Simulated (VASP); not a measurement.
# V (Im-3m) in VASP: further runs

The runs below take V through electric field gradients, with PBE.

Program: VASP 6.6.1. These are calculated values, not measurements. Logs are shortened: lines on timing, memory, paths and dates and some standing lists are left out, and cuts for length are marked.

### 1 The cell of the first run

It takes space group Im-3m (No. 229, cubic). Conventional cell: a = 3.027 Å, b = 3.027 Å, c = 3.027 Å, α = 90.00°, β = 90.00°, γ = 90.00°. V (site symmetry m-3m) has 14 V at 2.62 to 3.03 Å within 3.5 Å.

### 2 Electric field gradients, PBE, collinear spin, ferromagnetic start (13.87 Å³/atom)

The input, INCAR:

```
SYSTEM = V
PREC     = Accurate       ! precision mode
ENCUT    = 520            ! plane-wave cutoff, eV
EDIFF    = 1E-8           ! SCF threshold, eV
ISMEAR   = -1             ! smearing method
SIGMA    = 0.05           ! smearing width, eV
LREAL    = .FALSE.        ! projectors in reciprocal space
LASPH    = .TRUE.         ! aspherical terms in the spheres
NELM     = 150            ! most SCF steps
ALGO     = Normal         ! electronic algorithm
ISIF     = 2              ! what is computed and relaxed
LWAVE    = .FALSE.        ! write WAVECAR
LCHARG   = .FALSE.        ! write CHGCAR
ISPIN    = 2              ! spin polarisation
MAGMOM   = 1.5            ! initial moments
LORBIT   = 11             ! projections on sites
LMAXMIX  = 4              ! l up to which the mixer works
GGA      = PE             ! functional
LEFG     = .TRUE.       
NBANDS   = 16             ! bands
```

The input, KPOINTS:

```
Automatic mesh
0
G
  16 16 16
  0 0 0
```

The input, POSCAR:

```
V
1.0
   -1.5137079038      1.5137079038      1.5137079038
    1.5137079038     -1.5137079038      1.5137079038
    1.5137079038      1.5137079038     -1.5137079038
V
1
Direct
    0.0000000000      0.0000000000      0.0000000000
```

Potentials or basis: VASP PAW PBE potentials, release 64 (V_sv).

On the command line:

```console
$ cat potpaw_PBE.64/V_sv/POTCAR > POTCAR
$ mpirun -np 1 vasp_std > vasp.out
```

OUTCAR:

```text
SYSTEM = V
   PREC = Accurate
   ENCUT = 520
   EDIFF = 1E-8
   ISMEAR = -1
   LREAL = .FALSE.
   LASPH = .TRUE.
   NELM = 150
   ISIF = 2
   ISPIN = 2
   LORBIT = 11
   GGA = PE

 ion  position               nearest neighbor table
   1  0.000  0.000  0.000-

  LATTYP: Found a body centered cubic cell.
 ALAT       =     3.0274158076

  Lattice vectors:

 A1 = (  -1.5137079038,   1.5137079038,   1.5137079038)
 A2 = (   1.5137079038,  -1.5137079038,   1.5137079038)
 A3 = (   1.5137079038,   1.5137079038,  -1.5137079038)

Analysis of symmetry for initial positions (statically):
=====================================================================
 Subroutine PRICEL returns:
 Original cell was already a primitive cell.

 Routine SETGRP: Setting up the symmetry group for a
 body centered cubic supercell.

 Subroutine GETGRP returns: Found 48 space group operations
 (whereof 48 operations were pure point group operations)
 out of a pool of 48 trial point group operations.

The static configuration has the point symmetry O_h .

Analysis of symmetry for dynamics (positions and initial velocities):
=====================================================================
 Subroutine PRICEL returns:
 Original cell was already a primitive cell.

 Routine SETGRP: Setting up the symmetry group for a
 body centered cubic supercell.

 Subroutine GETGRP returns: Found 48 space group operations
 (whereof 48 operations were pure point group operations)
 out of a pool of 48 trial point group operations.

The dynamic configuration has the point symmetry O_h .

Analysis of structural, dynamic, and magnetic symmetry:
=====================================================================
 Subroutine PRICEL returns:
 Original cell was already a primitive cell.

 Routine SETGRP: Setting up the symmetry group for a
 body centered cubic supercell.

 Subroutine GETGRP returns: Found 48 space group operations
 (whereof 48 operations were pure point group operations)
 out of a pool of 48 trial point group operations.

The overall configuration has the point symmetry O_h .

 Subroutine INISYM returns: Found 48 space group operations
 (whereof 48 operations are pure point group operations),
 and found     1 'primitive' translations

----------------------------------------------------------------------------------------

                                     Primitive cell

  volume of cell :      13.8735

  direct lattice vectors                    reciprocal lattice vectors
    -1.513707904  1.513707904  1.513707904     0.000000000  0.330314718  0.330314718
     1.513707904 -1.513707904  1.513707904     0.330314718  0.000000000  0.330314718
     1.513707904  1.513707904 -1.513707904     0.330314718  0.330314718  0.000000000

  length of vectors
     2.621818997  2.621818997  2.621818997     0.467135555  0.467135555  0.467135555

  position of ions in fractional coordinates (direct lattice)
     0.000000000  0.000000000  0.000000000

  ion indices of the primitive-cell ions
   primitive index   ion index
                 1           1

----------------------------------------------------------------------------------------

 KPOINTS: Automatic mesh

Automatic generation of k-mesh.
 Grid dimensions read from file:
 generate k-points for:   16   16   16

 Generating k-lattice:

  Cartesian coordinates                     Fractional coordinates (reciprocal lattice)
     0.000000000  0.020644670  0.020644670     0.062500000  0.000000000  0.000000000
     0.020644670  0.000000000  0.020644670     0.000000000  0.062500000  0.000000000
     0.020644670  0.020644670  0.000000000     0.000000000  0.000000000  0.062500000

  Length of vectors
     0.029195972  0.029195972  0.029195972

  Shift w.r.t. Gamma in fractional coordinates (k-lattice)
[... 44 lines left out ...]
   ISTART =      0    job   : 0-new  1-cont  2-samecut
   ICHARG =      2    charge: 1-file 2-atom 10-const
   ISPIN  =      2    spin polarized calculation?
   LNONCOLLINEAR =      F non collinear calculations
   LSORBIT =      F    spin-orbit coupling
   LASPH  =      T    aspherical Exc in radial PAW
   ENCUT  =  520.0 eV  38.22 Ry    6.18 a.u.   4.87  4.87  4.87*2*pi/ulx,y,z
   NELM   =    150;   NELMIN=  2; NELMDL= -5     # of ELM steps
   EDIFF  = 0.1E-07   stopping-criterion for ELM
   LREAL  =      F    real-space projection
   EDIFFG = 0.1E-06   stopping-criterion for IOM
   NSW    =      0    number of steps for IOM
   IBRION =     -1    ionic relax: 0-MD 1-quasi-New 2-CG
   NFREE  =      0    steps in history (QN), initial steepest desc. (CG)
   ISIF   =      2    stress and relaxation
   ISYM   =      2    0-nonsym 1-usesym 2-fastsym
   POTIM  = 0.5000    time-step for ionic-motion
   TEBEG  =    0.0;   TEEND  =   0.0 temperature during run
   PSTRESS=    0.0 pullay stress
   NELECT =      13.0000    total number of electrons
   NUPDOWN=      -1.0000    fix difference up-down
   EMIN   =  10.00;   EMAX   =-10.00  energy-range for DOS
   EFERMI =   0.00;   METHOD = LEGACY
   ISMEAR =    -1;   SIGMA  =   0.05  broadening in eV -4-tet -1-fermi 0-gaus
   EFERMI_NEDOS =   21; number of points for ismear=-14 and -15
   IALGO  =     38    algorithm
   IMIX   =      4    mixing-type and parameters
     AMIX     =   0.40;   BMIX     =  1.00
     AMIX_MAG =   1.60;   BMIX_MAG =  1.00
  volume/ion in A,a.u.               =      13.87        93.62
  Fermi-wavevector in a.u.,A,eV,Ry     =   1.601993  3.027327 34.917729  2.566381
  Thomas-Fermi vector in A             =   2.698884
   LORBIT       =     11    0 simple, 1 ext, 2 COOP (PROOUT), +10 PAW based schemes
   GGA     = PE    functional components
   LHFCALC =     F    Hartree Fock is set to
   AEXX    =    0.0000 exact exchange contribution
   IVDW    =     0    specifies the selected vdW correction
   LEPSILON=     F    determine dielectric tensor
   LRPA    =     F    only Hartree local field effects (RPA)
 spin polarized calculation
  energy-cutoff  :      520.00
  volume of cell :       13.87
 maximum number of plane-waves:       386
   NGX =  9   NGY =  9   NGZ =  9

 number of electron      12.9999996 magnetization      -0.0000345

 number of electron      12.9999996 magnetization       0.0000008

 Free energy of the ion-electron system (eV)
  ---------------------------------------------------
  ext. energy  EPLUGINS =         0.00000000
  ---------------------------------------------------
  free energy    TOTEN  =        -8.99119597 eV

  energy without entropy =       -8.97431261  energy(sigma->0) =       -8.98275429

 E-fermi :   9.3409     XC(G=0): -12.7465

 val. band max:        9.3389999501   @ k =  -0.1875   0.1875   0.0625
 cond. band min:       9.3463377293   @ k =   0.3125   0.0000   0.0000
 fundamental gap:      0.0073377791
 Fermi energy:         9.3409115416

 spin component 1

 k-point     1 :       0.0000    0.0000    0.0000
  band No.  band energies     occupation
      1     -54.4208      1.00000
      2     -27.7666      1.00000
      3     -27.7666      1.00000
      4     -27.7666      1.00000
      5       2.8231      1.00000
      6       9.7427      0.00032
[... 435 lines left out ...]
      5       6.6993      1.00000
      6       8.4215      1.00000
[... 8 lines left out ...]
     15      36.0507      0.00000
     16      39.7720      0.00000

 [... further k-points ...]

 spin component 2

 k-point     1 :       0.0000    0.0000    0.0000
  band No.  band energies     occupation
      1     -54.4208      1.00000
      2     -27.7666      1.00000
      3     -27.7666      1.00000
      4     -27.7666      1.00000
      5       2.8231      1.00000
      6       9.7427      0.00032
[... 435 lines left out ...]
      5       6.6993      1.00000
      6       8.4215      1.00000
[... 8 lines left out ...]
     15      36.0507      0.00000
     16      39.7720      0.00000

 [... further k-points ...]

------------------------ aborting loop because EDIFF is reached ----------------------------------------

  FORCE on cell =-STRESS in cart. coord.  units (eV):
  Direction    XX          YY          ZZ          XY          YZ          ZX
  --------------------------------------------------------------------------------------
  -------------------------------------------------------------------------------------
  Total       -0.4169891     -0.4169891     -0.4169891     -0.0000000      0.0000000     -0.0000000
  in kB      -48.1558449    -48.1558449    -48.1558449     -0.0000000      0.0000000     -0.0000000
  external PRESSURE =     -48.1558449 kB  Pullay stress =       0.0000000 kB

 VOLUME and BASIS-vectors are now :
 -----------------------------------------------------------------------------
  energy-cutoff  :      520.00
  volume of cell :       13.87
      direct lattice vectors                 reciprocal lattice vectors
    -1.513707904  1.513707904  1.513707904     0.000000000  0.330314718  0.330314718
     1.513707904 -1.513707904  1.513707904     0.330314718  0.000000000  0.330314718
     1.513707904  1.513707904 -1.513707904     0.330314718  0.330314718  0.000000000

 POSITION                                       TOTAL-FORCE (eV/Angst)
 -----------------------------------------------------------------------------------
      0.00000      0.00000      0.00000        -0.000000      0.000000     -0.000000
 -----------------------------------------------------------------------------------
    total drift:                                0.000000     -0.000000      0.000000

  FREE ENERGIE OF THE ION-ELECTRON SYSTEM (eV)
  ---------------------------------------------------
  free  energy   TOTEN  =        -8.9911959695 eV

  energy  without entropy=       -8.9743126088  energy(sigma->0) =       -8.98275429

 Electric field gradients (V/A^2)
---------------------------------------------------------------------
 ion       V_xx      V_yy      V_zz      V_xy      V_xz      V_yz
---------------------------------------------------------------------
   1      -0.000     0.000    -0.000     0.003     0.003     0.003
---------------------------------------------------------------------

 Electric field gradients after diagonalization (V/A^2)
 (convention: |V_zz| > |V_xx| > |V_yy|)
----------------------------------------------------------------------
 ion       V_xx      V_yy      V_zz     asymmetry (V_yy - V_xx)/ V_zz
----------------------------------------------------------------------
   1      -0.003    -0.003     0.006       0.000
----------------------------------------------------------------------

           NMR quadrupolar parameters

 Cq : quadrupolar parameter    Cq=e*Q*V_zz/h
 eta: asymmetry parameters     (V_yy - V_xx)/ V_zz
 Q  : nuclear electric quadrupole moment in mb (millibarn)
----------------------------------------------------------------------
 ion       Cq(MHz)       eta       Q (mb)
----------------------------------------------------------------------
   1       0.000       0.000       1.000
----------------------------------------------------------------------

 total charge

# of ion       s       p       d       tot
------------------------------------------
    1        2.333   6.214   3.053  11.600

 magnetization (x)

# of ion       s       p       d       tot
------------------------------------------
    1       -0.000   0.000  -0.000  -0.000
```

Run time: 52 s. Hardware: 1 thread of AMD EPYC 7R13, shared host; peak memory 0.16 GiB.

What came out:

- Free energy: -8.9912 eV
- Pressure: -4.8 GPa
- Net moment: 0.00 μB per cell
- Largest electric field gradient by atom: under 0.05 V/Å² on every atom
- Valence electrons inside the program's atomic spheres: V 11.60

Caveat: the cell stands under tension; the moments typed at the start vanished in this run.

### 3 Electric field gradients, PBE, collinear spin, ferromagnetic start (14.28 Å³/atom)

This run uses another cell than the first one, of 14.28 Å³/atom.

The input, INCAR:

```
PREC = Accurate
ENCUT = 520
EDIFF = 1E-8
ISMEAR = -1
SIGMA = 0.05
LREAL = F
LASPH = T
NELM = 150
ALGO = Normal
ISIF = 2
LWAVE = F
LCHARG = F
ISPIN = 2
MAGMOM = 1.5
LORBIT = 11
LMAXMIX = 4
GGA = PE
LEFG = T
NBANDS = 16
```

The input, KPOINTS:

```
regular mesh
0
Gamma
  16 16 16
```

The input, POSCAR:

```
V
1.0
   -1.5282636804      1.5282636804      1.5282636804
    1.5282636804     -1.5282636804      1.5282636804
    1.5282636804      1.5282636804     -1.5282636804
V
1
Direct
    0.0000000000      0.0000000000      0.0000000000
```

Potentials or basis: VASP PAW PBE potentials, release 64 (V_sv).

On the command line:

```console
$ cat potpaw_PBE.64/V_sv/POTCAR > POTCAR
$ mpirun -np 1 vasp_std > vasp.out
```

OUTCAR:

```text
PREC = Accurate
   ENCUT = 520
   EDIFF = 1E-8
   ISMEAR = -1
   LREAL = F
   LASPH = T
   NELM = 150
   ISIF = 2
   ISPIN = 2
   LORBIT = 11
   GGA = PE

 ion  position               nearest neighbor table
   1  0.000  0.000  0.000-

  LATTYP: Found a body centered cubic cell.
 ALAT       =     3.0565273608

  Lattice vectors:

 A1 = (  -1.5282636804,   1.5282636804,   1.5282636804)
 A2 = (   1.5282636804,  -1.5282636804,   1.5282636804)
 A3 = (   1.5282636804,   1.5282636804,  -1.5282636804)

Analysis of symmetry for initial positions (statically):
=====================================================================
 Subroutine PRICEL returns:
 Original cell was already a primitive cell.

 Routine SETGRP: Setting up the symmetry group for a
 body centered cubic supercell.

 Subroutine GETGRP returns: Found 48 space group operations
 (whereof 48 operations were pure point group operations)
 out of a pool of 48 trial point group operations.

[... 1119 lines left out ...]
     1.528263680  1.528263680 -1.528263680     0.327168673  0.327168673  0.000000000

 POSITION                                       TOTAL-FORCE (eV/Angst)
 -----------------------------------------------------------------------------------
      0.00000      0.00000      0.00000        -0.000000      0.000000      0.000000
 -----------------------------------------------------------------------------------
    total drift:                                0.000000     -0.000000      0.000000

  FREE ENERGIE OF THE ION-ELECTRON SYSTEM (eV)
  ---------------------------------------------------
  free  energy   TOTEN  =        -8.9735117450 eV

  energy  without entropy=       -8.9563569961  energy(sigma->0) =       -8.96493437

 Electric field gradients (V/A^2)
---------------------------------------------------------------------
 ion       V_xx      V_yy      V_zz      V_xy      V_xz      V_yz
---------------------------------------------------------------------
   1      -0.000    -0.000    -0.000     0.002     0.002     0.002
---------------------------------------------------------------------

 Electric field gradients after diagonalization (V/A^2)
 (convention: |V_zz| > |V_xx| > |V_yy|)
----------------------------------------------------------------------
 ion       V_xx      V_yy      V_zz     asymmetry (V_yy - V_xx)/ V_zz
----------------------------------------------------------------------
   1      -0.002    -0.002     0.005       0.000
----------------------------------------------------------------------

           NMR quadrupolar parameters

 Cq : quadrupolar parameter    Cq=e*Q*V_zz/h
 eta: asymmetry parameters     (V_yy - V_xx)/ V_zz
 Q  : nuclear electric quadrupole moment in mb (millibarn)
----------------------------------------------------------------------
 ion       Cq(MHz)       eta       Q (mb)
----------------------------------------------------------------------
   1       0.000       0.000       1.000
----------------------------------------------------------------------

 total charge

# of ion       s       p       d       tot
------------------------------------------
    1        2.325   6.205   3.024  11.554

 magnetization (x)

# of ion       s       p       d       tot
------------------------------------------
    1       -0.000  -0.000  -0.000  -0.000
```

OSZICAR:

```text
N       E                     dE             d eps       ncg     rms          rms(c)
DAV:   1     0.932019466271E+02    0.93202E+02   -0.65273E+03  9368   0.885E+02
DAV:   2    -0.863535027731E+01   -0.10184E+03   -0.97813E+02 10296   0.270E+02
DAV:   3    -0.101478889791E+02   -0.15125E+01   -0.15107E+01 10536   0.360E+01
DAV:   4    -0.101540500648E+02   -0.61611E-02   -0.61610E-02 11000   0.242E+00
DAV:   5    -0.101541068722E+02   -0.56807E-04   -0.56807E-04 10608   0.217E-01    0.178E+01
DAV:   6    -0.896679812609E+01    0.11873E+01   -0.17917E+00  9432   0.224E+01    0.195E+00
DAV:   7    -0.897580514434E+01   -0.90070E-02   -0.85863E-02 10120   0.261E+00    0.141E+00
DAV:   8    -0.897430134077E+01    0.15038E-02   -0.51855E-03 10256   0.877E-01    0.853E-01
DAV:   9    -0.897308372292E+01    0.12176E-02   -0.14829E-03 10648   0.430E-01    0.131E-01
DAV:  10    -0.897341456190E+01   -0.33084E-03   -0.57934E-04 10184   0.222E-01    0.579E-02
DAV:  11    -0.897347591637E+01   -0.61354E-04   -0.71625E-05 10808   0.653E-02    0.286E-02
DAV:  12    -0.897350138461E+01   -0.25468E-04   -0.16886E-05 10296   0.269E-02    0.167E-02
DAV:  13    -0.897350592978E+01   -0.45452E-05   -0.11008E-06 10840   0.794E-03    0.118E-02
DAV:  14    -0.897351113429E+01   -0.52045E-05   -0.52769E-06 10392   0.124E-02    0.332E-03
DAV:  15    -0.897351170390E+01   -0.56961E-06   -0.10210E-06 10880   0.536E-03    0.815E-04
DAV:  16    -0.897351177142E+01   -0.67513E-07   -0.51451E-08  9568   0.197E-03    0.318E-04
DAV:  17    -0.897351174973E+01    0.21684E-07   -0.60003E-09  6392   0.632E-04    0.339E-04
DAV:  18    -0.897351174498E+01    0.47512E-08   -0.65429E-10  4744   0.219E-04
   1 F= -.89735117E+01 E0= -.89649344E+01  d E =-.171547E-01  mag=     0.0000
```

It took 48 s on 1 thread of AMD EPYC 7R13, shared host; peak memory 0.17 GiB.

Results:

```
Free energy                                           : -8.9735 eV
Pressure                                              : -9.2 GPa
Net moment                                            : 0.00 μB per cell
Largest electric field gradient by atom               : under 0.05 V/Å² on every atom
Valence electrons inside the program's atomic spheres : V 11.55
```

Caveat: the cell stands under tension; the moments typed at the start vanished in this run.
